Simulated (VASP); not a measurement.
# InGa3N4 (P3m1) in VASP: a series of runs

The runs below take InGa3N4 through single point, with PBEsol.

Everything below comes from runs of VASP 6.6.1. Logs are shortened: lines on timing, memory, paths and dates and some standing lists are left out, and cuts for length are marked.

### 1 The cell of the first run

The structure is trigonal, space group P3m1 (No. 156). The conventional cell has a = 3.537 Å, b = 3.537 Å, c = 10.011 Å, α = 90.00°, β = 90.00°, γ = 120.00°. Within 2.4 Å of Ga (site symmetry 3m) lie 4 N at 1.79 to 2.12 Å. Within 2.4 Å of Ga (site symmetry 3m) lie 4 N at 1.79 to 2.12 Å. Ga (site symmetry 3m) has 4 N at 1.79 to 2.12 Å within 2.4 Å. N (site symmetry 3m) has 3 Ga at 2.12 Å and 1 In at 2.17 Å within 2.8 Å. Within 2.4 Å of N (site symmetry 3m) lie 4 Ga at 1.79 to 2.12 Å. N (site symmetry 3m) has 4 Ga at 1.79 to 2.12 Å within 2.4 Å. N (site symmetry 3m) has 1 Ga at 1.79 Å and 3 In at 2.16 Å within 2.4 Å. In (site symmetry 3m) has 4 N at 2.16 to 2.17 Å within 2.9 Å.

### 2 Single point, PBEsol

Contents of INCAR:

```
PREC = Accurate
ENCUT = 520
EDIFF = 1E-6
ISMEAR = -1
SIGMA = 0.05
LREAL = F
LASPH = T
NELM = 120
ALGO = Normal
ISIF = 2
LWAVE = F
LCHARG = T
GGA = PS
LELF = T
LVHAR = T
NBANDS = 46
GGA_COMPAT = F
```

Contents of KPOINTS:

```
regular mesh
0
Gamma
  6 6 2
```

Contents of POSCAR:

```
InGa3N4
1.0
    3.5369290000      0.0000000000      0.0000000000
   -1.7684640000      3.0630700000      0.0000000000
    0.0000000000      0.0000000000     10.0105690000
Ga N In
3 4 1
Direct
    0.6666670000      0.3333330000      0.2372430000
    0.6666670000      0.3333330000      0.7120230000
    0.3333330000      0.6666670000      0.4746330000
    0.3333330000      0.6666670000      0.1786640000
    0.3333330000      0.6666670000      0.6534440000
    0.6666670000      0.3333330000      0.4160540000
    0.6666670000      0.3333330000      0.8908340000
    0.3333330000      0.6666670000      0.9618600000
```

Potentials or basis: VASP PAW PBE potentials, release 64 (Ga_d, N, In_d).

Run with:

```
$ cat potpaw_PBE.64/Ga_d/POTCAR potpaw_PBE.64/N/POTCAR potpaw_PBE.64/In_d/POTCAR > POTCAR
$ mpirun -np 1 vasp_std > vasp.out
```

OUTCAR:

```text
PREC = Accurate
   ENCUT = 520
   EDIFF = 1E-6
   ISMEAR = -1
   LREAL = F
   LASPH = T
   NELM = 120
   ISIF = 2
   GGA = PS

 ion  position               nearest neighbor table
   1  0.667  0.333  0.237-   6 1.79   4 2.12   4 2.12   4 2.12   8 3.43   8 3.43   8 3.43
   2  0.667  0.333  0.712-   7 1.79   5 2.12   5 2.12   5 2.12   8 3.23   8 3.23   8 3.23
   3  0.333  0.667  0.475-   5 1.79   6 2.12   6 2.12   6 2.12
   4  0.333  0.667  0.179-   1 2.12   1 2.12   1 2.12   8 2.17
   5  0.333  0.667  0.653-   3 1.79   2 2.12   2 2.12   2 2.12
   6  0.667  0.333  0.416-   1 1.79   3 2.12   3 2.12   3 2.12
   7  0.667  0.333  0.891-   2 1.79   8 2.16   8 2.16   8 2.16
   8  0.333  0.667  0.962-   7 2.16   7 2.16   7 2.16   4 2.17   2 3.23   2 3.23   2 3.23   1 3.43
                             1 3.43   1 3.43

  LATTYP: Found a hexagonal cell.
 ALAT       =     3.5369290000
 C/A-ratio  =     2.8302996752

  Lattice vectors:

 A1 = (   3.5369290000,   0.0000000000,   0.0000000000)
 A2 = (  -1.7684640000,   3.0630700000,   0.0000000000)
 A3 = (   0.0000000000,   0.0000000000,  10.0105690000)

Analysis of symmetry for initial positions (statically):
=====================================================================
 Subroutine PRICEL returns:
 Original cell was already a primitive cell.

 Routine SETGRP: Setting up the symmetry group for a
 hexagonal supercell.

 Subroutine GETGRP returns: Found  6 space group operations
 (whereof  6 operations were pure point group operations)
 out of a pool of 24 trial point group operations.

The static configuration has the point symmetry C_3v.

Analysis of symmetry for dynamics (positions and initial velocities):
=====================================================================
 Subroutine PRICEL returns:
 Original cell was already a primitive cell.

 Routine SETGRP: Setting up the symmetry group for a
 hexagonal supercell.

 Subroutine GETGRP returns: Found  6 space group operations
 (whereof  6 operations were pure point group operations)
 out of a pool of 24 trial point group operations.

The dynamic configuration has the point symmetry C_3v.

 Subroutine INISYM returns: Found  6 space group operations
 (whereof  6 operations are pure point group operations),
 and found     1 'primitive' translations

----------------------------------------------------------------------------------------

                                     Primitive cell

  volume of cell :     108.4531

  direct lattice vectors                    reciprocal lattice vectors
     3.536929000  0.000000000  0.000000000     0.282731149  0.163234878  0.000000000
    -1.768464000  3.063070000  0.000000000     0.000000000  0.326469849  0.000000000
     0.000000000  0.000000000 10.010569000     0.000000000  0.000000000  0.099894422

  length of vectors
     3.536929000  3.536928434 10.010569000     0.326469797  0.326469849  0.099894422

  position of ions in fractional coordinates (direct lattice)
     0.666667000  0.333333000  0.237243000
     0.666667000  0.333333000  0.712023000
     0.333333000  0.666667000  0.474633000
     0.333333000  0.666667000  0.178664000
     0.333333000  0.666667000  0.653444000
     0.666667000  0.333333000  0.416054000
     0.666667000  0.333333000  0.890834000
     0.333333000  0.666667000  0.961860000

  ion indices of the primitive-cell ions
   primitive index   ion index
                 1           1
                 2           2
                 3           3
                 4           4
                 5           5
                 6           6
                 7           7
                 8           8

----------------------------------------------------------------------------------------

 KPOINTS: regular mesh

Automatic generation of k-mesh.
 Grid dimensions read from file:
 generate k-points for:    6    6    2

 Generating k-lattice:

  Cartesian coordinates                     Fractional coordinates (reciprocal lattice)
     0.047121858  0.027205813  0.000000000     0.166666667  0.000000000  0.000000000
     0.000000000  0.054411641  0.000000000     0.000000000  0.166666667  0.000000000
     0.000000000  0.000000000  0.049947211     0.000000000  0.000000000  0.500000000

  Length of vectors
     0.054411633  0.054411641  0.049947211

  Shift w.r.t. Gamma in fractional coordinates (k-lattice)
     0.000000000  0.000000000  0.000000000

 Subroutine IBZKPT returns following result:
 ===========================================

 Found     14 irreducible k-points:

 Following reciprocal coordinates:
            Coordinates               Weight
  0.000000  0.000000  0.000000      1.000000
  0.166667  0.000000  0.000000      6.000000
  0.333333  0.000000  0.000000      6.000000
  0.500000 -0.000000  0.000000      3.000000
  0.166667  0.166667  0.000000      6.000000
  0.333333  0.166667  0.000000     12.000000
  0.333333  0.333333  0.000000      2.000000
  0.000000  0.000000  0.500000      1.000000
  0.166667  0.000000  0.500000      6.000000
  0.333333  0.000000  0.500000      6.000000
  0.500000 -0.000000  0.500000      3.000000
  0.166667  0.166667  0.500000      6.000000
  0.333333  0.166667  0.500000     12.000000
  0.333333  0.333333  0.500000      2.000000
   k-points           NKPTS =     14   k-points in BZ     NKDIM =     14   number of bands    NBANDS=     46
   number of dos      NEDOS =    301   number of ions     NIONS =      8
   total plane-waves  NPLWV =  62720
   dimension x,y,z NGX =    28 NGY =   28 NGZ =   80
   dimension x,y,z NGXF=    56 NGYF=   56 NGZF=  160
   ions per type =               3   4   1
   NGX,Y,Z   is equivalent  to a cutoff of  13.16, 13.16, 13.29 a.u.
   NGXF,Y,Z  is equivalent  to a cutoff of  26.32, 26.32, 26.57 a.u.
 SYSTEM =  unknown system
   PREC   = accura    normal or accurate (medium, high low for compatibility)
   ISTART =      0    job   : 0-new  1-cont  2-samecut
   ICHARG =      2    charge: 1-file 2-atom 10-const
   ISPIN  =      1    spin polarized calculation?
   LNONCOLLINEAR =      F non collinear calculations
   LSORBIT =      F    spin-orbit coupling
   LASPH  =      T    aspherical Exc in radial PAW
   ENCUT  =  520.0 eV  38.22 Ry    6.18 a.u.   6.58  6.58 18.61*2*pi/ulx,y,z
   NELM   =    120;   NELMIN=  2; NELMDL= -5     # of ELM steps
   EDIFF  = 0.1E-05   stopping-criterion for ELM
   LREAL  =      F    real-space projection
   EDIFFG = 0.1E-04   stopping-criterion for IOM
   NSW    =      0    number of steps for IOM
   IBRION =     -1    ionic relax: 0-MD 1-quasi-New 2-CG
   NFREE  =      0    steps in history (QN), initial steepest desc. (CG)
   ISIF   =      2    stress and relaxation
   ISYM   =      2    0-nonsym 1-usesym 2-fastsym
   POTIM  = 0.5000    time-step for ionic-motion
   TEBEG  =    0.0;   TEEND  =   0.0 temperature during run
   PSTRESS=    0.0 pullay stress
   NELECT =      72.0000    total number of electrons
   NUPDOWN=      -1.0000    fix difference up-down
   EMIN   =  10.00;   EMAX   =-10.00  energy-range for DOS
   EFERMI =   0.00;   METHOD = LEGACY
   ISMEAR =    -1;   SIGMA  =   0.05  broadening in eV -4-tet -1-fermi 0-gaus
   EFERMI_NEDOS =   21; number of points for ismear=-14 and -15
   IALGO  =     38    algorithm
   IMIX   =      4    mixing-type and parameters
     AMIX     =   0.40;   BMIX     =  1.00
     AMIX_MAG =   1.60;   BMIX_MAG =  1.00
  volume/ion in A,a.u.               =      13.56        91.48
  Fermi-wavevector in a.u.,A,eV,Ry     =   1.428143  2.698799 27.750334  2.039592
  Thomas-Fermi vector in A             =   2.548236
   LORBIT       =      0    0 simple, 1 ext, 2 COOP (PROOUT), +10 PAW based schemes
   GGA     = PS    functional components
   LHFCALC =     F    Hartree Fock is set to
   AEXX    =    0.0000 exact exchange contribution
   IVDW    =     0    specifies the selected vdW correction
   LEPSILON=     F    determine dielectric tensor
   LRPA    =     F    only Hartree local field effects (RPA)
 non-spin polarized calculation
  energy-cutoff  :      520.00
  volume of cell :      108.45
 maximum number of plane-waves:      2948
 NGX is ok and might be reduce to    28
   NGX = 13   NGY = 13   NGZ = 37

 number of electron      72.0000013 magnetization

 Free energy of the ion-electron system (eV)
  ---------------------------------------------------
  ext. energy  EPLUGINS =         0.00000000
  ---------------------------------------------------
  free energy    TOTEN  =       -48.74204219 eV

  energy without entropy =      -48.74197304  energy(sigma->0) =      -48.74200762

 E-fermi :   4.9552     XC(G=0): -11.1456

 val. band max:        4.6089823802   @ k =   0.0000   0.0000   0.0000
 cond. band min:       5.2425061782   @ k =   0.0000   0.0000   0.0000
 fundamental gap:      0.6335237980
 Fermi energy:         4.9551523676

 k-point     1 :       0.0000    0.0000    0.0000
  band No.  band energies     occupation
      1     -10.7164      2.00000
      2     -10.3942      2.00000
      3     -10.1734      2.00000
      4      -9.5126      2.00000
      5      -8.9150      2.00000
      6      -8.9150      2.00000
[... 38 lines left out ...]
     45      12.9893      0.00000
     46      13.6186      0.00000

 k-point     2 :       0.1667    0.0000    0.0000
  band No.  band energies     occupation
      1     -10.6395      2.00000
      2     -10.3516      2.00000
      3     -10.1369      2.00000
      4      -9.4726      2.00000
      5      -8.8979      2.00000
      6      -8.8890      2.00000
[... 38 lines left out ...]
     45      13.0925      0.00000
     46      13.5864      0.00000

 k-point     3 :       0.3333    0.0000    0.0000
  band No.  band energies     occupation
      1     -10.5671      2.00000
      2     -10.2547      2.00000
      3     -10.0738      2.00000
      4      -9.4213      2.00000
      5      -8.8787      2.00000
      6      -8.8720      2.00000
[... 38 lines left out ...]
     45      13.3278      0.00000
     46      13.8373      0.00000

 k-point     4 :       0.5000   -0.0000    0.0000
  band No.  band energies     occupation
      1     -10.5618      2.00000
      2     -10.2099      2.00000
      3     -10.0469      2.00000
      4      -9.4084      2.00000
      5      -8.8798      2.00000
      6      -8.8767      2.00000
[... 430 lines left out ...]
     45      13.3941      0.00000
     46      13.8308      0.00000

 k-point    13 :       0.3333    0.1667    0.5000
  band No.  band energies     occupation
      1     -10.5533      2.00000
      2     -10.2054      2.00000
      3     -10.0497      2.00000
      4      -9.4136      2.00000
      5      -8.8943      2.00000
      6      -8.8520      2.00000
[... 38 lines left out ...]
     45      13.2127      0.00000
     46      13.3839      0.00000

 k-point    14 :       0.3333    0.3333    0.5000
  band No.  band energies     occupation
      1     -10.5484      2.00000
      2     -10.1854      2.00000
      3     -10.0363      2.00000
      4      -9.4050      2.00000
      5      -8.9069      2.00000
      6      -8.8356      2.00000
[... 38 lines left out ...]
     45      12.4456      0.00000
     46      12.8036      0.00000

------------------------ aborting loop because EDIFF is reached ----------------------------------------

  FORCE on cell =-STRESS in cart. coord.  units (eV):
  Direction    XX          YY          ZZ          XY          YZ          ZX
  --------------------------------------------------------------------------------------
  -------------------------------------------------------------------------------------
  Total      -13.8163667    -13.8163635     13.2762244     -0.0000023     -0.0000000     -0.0000000
  in kB     -204.1091190   -204.1090703    196.1295980     -0.0000333     -0.0000000     -0.0000000
  external PRESSURE =     -70.6961971 kB  Pullay stress =       0.0000000 kB

 VOLUME and BASIS-vectors are now :
 -----------------------------------------------------------------------------
  energy-cutoff  :      520.00
  volume of cell :      108.45
      direct lattice vectors                 reciprocal lattice vectors
     3.536929000  0.000000000  0.000000000     0.282731149  0.163234878  0.000000000
    -1.768464000  3.063070000  0.000000000     0.000000000  0.326469849  0.000000000
     0.000000000  0.000000000 10.010569000     0.000000000  0.000000000  0.099894422

 POSITION                                       TOTAL-FORCE (eV/Angst)
 -----------------------------------------------------------------------------------
      1.76847      1.02102      2.37494        -0.000000      0.000000     -2.732909
      1.76847      1.02102      7.12776        -0.000000      0.000000     -2.475261
     -0.00000      2.04205      4.75135         0.000000     -0.000000     -2.644435
     -0.00000      2.04205      1.78853         0.000000     -0.000000     -0.003938
     -0.00000      2.04205      6.54135         0.000000     -0.000000      2.601740
      1.76847      1.02102      4.16494         0.000000      0.000000      2.597724
      1.76847      1.02102      8.91776         0.000000      0.000000      2.174715
     -0.00000      2.04205      9.62877         0.000000     -0.000000      0.482365
 -----------------------------------------------------------------------------------
    total drift:                               -0.000128      0.000081     -0.000569

  FREE ENERGIE OF THE ION-ELECTRON SYSTEM (eV)
  ---------------------------------------------------
  free  energy   TOTEN  =       -48.7420421948 eV

  energy  without entropy=      -48.7419730388  energy(sigma->0) =      -48.74200762
```

Wall time 2.8 min (1 thread of Intel Xeon (Emerald Rapids), shared host); peak memory 0.26 GiB.

Results:

* Free energy: -48.7420 eV
* Pressure: -7.1 GPa
* Largest force: 2.733 eV/Å
* Band gap on the k mesh: 0.63 eV

Forces in eV/Å, atoms in the order of the input:
```
Ga   0.000  0.000 -2.733
Ga   0.000  0.000 -2.475
Ga   0.000  0.000 -2.644
N    0.000  0.000 -0.004
N    0.000  0.000  2.602
N    0.000  0.000  2.598
N    0.000  0.000  2.175
In   0.000  0.000  0.482
```

Stress tensor (GPa, compression positive):
```
-20.41   0.00   0.00
  0.00 -20.41   0.00
  0.00   0.00  19.61
```

Levels at points of the mesh, in eV from the valence-band top:
| k point | band 33 | band 34 | band 35 | band 36 | band 37 | band 38 | band 39 | band 40 |
| --- | --- | --- | --- | --- | --- | --- | --- | --- |
| (0.00, 0.00, 0.00) | -0.56 | -0.08 | 0.00 | 0.00 | 0.63 | 2.25 | 2.80 | 3.15 |
| (0.50, 0.00, 0.00) | -1.60 | -1.35 | -0.93 | -0.54 | 3.57 | 3.70 | 4.14 | 4.49 |
| (0.00, 0.00, 0.50) | -0.28 | -0.28 | -0.13 | -0.13 | 1.81 | 2.11 | 2.47 | 2.83 |
| (0.50, 0.00, 0.50) | -1.35 | -1.05 | -0.88 | -0.81 | 3.61 | 3.70 | 3.80 | 4.34 |

Caveat: the stress differs along the axes, from -20 to 20 GPa; semilocal functionals underestimate gaps, and a narrow one can read as zero; the PAW data sets were made with another functional, which shifts forces and pressure a little; spin-orbit coupling is left out, which moves the levels of the heavy elements.

### 3 Single point, PBEsol

This run uses another cell than the first one, of 13.81 Å³/atom.

Contents of INCAR:

```
SYSTEM = InGa3N4
PREC     = Accurate       ! precision mode
ENCUT    = 520            ! plane-wave cutoff, eV
EDIFF    = 1E-6           ! SCF threshold, eV
ISMEAR   = -1             ! smearing method
SIGMA    = 0.05           ! smearing width, eV
LREAL    = .False.        ! projectors in reciprocal space
LASPH    = .True.         ! aspherical terms in the spheres
NELM     = 120            ! most SCF steps
ALGO     = Normal         ! electronic algorithm
ISIF     = 2              ! what is computed and relaxed
LWAVE    = .False.        ! write WAVECAR
LCHARG   = .False.        ! write CHGCAR
GGA      = PS             ! functional
NBANDS   = 46             ! bands
GGA_COMPAT= .False.
```

Contents of KPOINTS:

```
regular mesh
0
Gamma
  6 6 2
  0 0 0
```

Contents of POSCAR:

```
InGa3N4
1.0
    3.5369287890     -0.0000002887      0.0000000000
   -1.7684641445      3.0630703270      0.0000000000
    0.0000000000      0.0000000000     10.1970487274
Ga N In
3 4 1
Direct
    0.6666670000      0.3333330000      0.2284490000
    0.6666670000      0.3333330000      0.7080700000
    0.3333330000      0.6666670000      0.4678530000
    0.3333330000      0.6666670000      0.1789850000
    0.3333330000      0.6666670000      0.6593020000
    0.6666670000      0.3333330000      0.4195380000
    0.6666670000      0.3333330000      0.8986070000
    0.3333330000      0.6666670000      0.9639510000
```

Potentials or basis: VASP PAW PBE potentials, release 64 (Ga_d, N, In_d).

Run with:

```
$ cat potpaw_PBE.64/Ga_d/POTCAR potpaw_PBE.64/N/POTCAR potpaw_PBE.64/In_d/POTCAR > POTCAR
$ mpirun -np 1 vasp_std > vasp.out
```

Wall time 1.9 min (1 thread of Intel Xeon (Emerald Rapids), shared host); peak memory 0.27 GiB.

The run converged. Its results:

| Property | Result |
| --- | --- |
| Free energy | -49.2615 eV |
| Pressure | -13.7 GPa |
| Largest force | 0.022 eV/Å |
| Band gap on the k mesh | 0.37 eV |

Forces on the atoms (eV/Å):
```
Ga   0.000  0.000  0.012
Ga   0.000  0.000  0.022
Ga   0.000  0.000  0.015
N    0.000  0.000  0.014
N    0.000  0.000 -0.015
N    0.000  0.000 -0.015
N    0.000  0.000 -0.019
In   0.000  0.000 -0.015
```

Stress tensor (GPa, compression positive):
```
-20.64   0.00   0.00
  0.00 -20.64   0.00
  0.00   0.00   0.05
```

Levels at points of the mesh, in eV from the valence-band top:
| k point | band 34 | band 35 | band 36 | band 37 | band 38 | band 39 |
| --- | --- | --- | --- | --- | --- | --- |
| (0.00, 0.00, 0.00) | -0.09 | -0.09 | 0.00 | 0.37 | 1.92 | 2.56 |
| (0.50, 0.00, 0.00) | -1.34 | -1.04 | -0.83 | 3.31 | 3.54 | 3.99 |
| (0.00, 0.00, 0.50) | -0.47 | -0.15 | -0.15 | 1.59 | 1.99 | 2.13 |
| (0.50, 0.00, 0.50) | -1.25 | -1.08 | -0.99 | 3.28 | 3.57 | 3.61 |

Caveat: the stress differs along the axes, from -21 to 0 GPa; semilocal functionals underestimate gaps, and a narrow one can read as zero; the PAW data sets were made with another functional, which shifts forces and pressure a little; spin-orbit coupling is left out, which moves the levels of the heavy elements.
